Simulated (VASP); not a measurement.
Here is a VASP 6.6.1 calculation.

File INCAR:

```
  PREC = Accurate
  ENCUT = 520
  EDIFF = 1E-6
  ISMEAR = 0
  SIGMA = 0.1
  LREAL = F
  LASPH = T
  NELM = 100
  ALGO = Normal
  ISIF = 2
  LWAVE = F
  LCHARG = F
  GGA = PE
  NBANDS = 32
```

Contents of KPOINTS:

```
Automatic mesh
0
Gamma
  4 4 4
```

Contents of POSCAR:

```
Ba2Al
1.0
   -4.1850899214      4.1850899214      3.8798096518
    4.1850899214     -4.1850899214      3.8798096518
    4.1850899214      4.1850899214     -3.8798096518
Ba Al
4 2
Direct
    0.6987712553      0.1987712553      0.8975425106
    0.1987712553      0.3012287447      0.5000000000
    0.3012287447      0.8012287447      0.1024574894
    0.8012287447      0.6987712553      0.5000000000
    0.2500000000      0.2500000000      0.0000000000
    0.7500000000      0.7500000000      0.0000000000
```

Potentials or basis: VASP PAW PBE potentials, release 64 (Ba_sv, Al).

Launch:

```sh
$ cat potpaw_PBE.64/Ba_sv/POTCAR potpaw_PBE.64/Al/POTCAR > POTCAR
$ mpirun -np 1 vasp_std > vasp.out
```

Task: Estimate the band gap on the k mesh.

Result: Zero (bands 23 and 24 overlap by 0.17 eV).

Task: Predict the largest force.

Result: 0.020 eV/Å.

Task: Predict the pressure.

Result: 0.3 GPa.

Stress tensor (GPa, compression positive):
```
0.23 0.00 0.00
0.00 0.23 0.00
0.00 0.00 0.45
```

Caveat: spin-orbit coupling is left out, which moves the levels of the heavy elements.

Cost: the PBE single point behind this (6 atoms in its input) took 2.2 min of wall time on one MPI rank of Intel Xeon Platinum 8259CL (Skylake/Cascade Lake). The host was shared, so the time is rough.
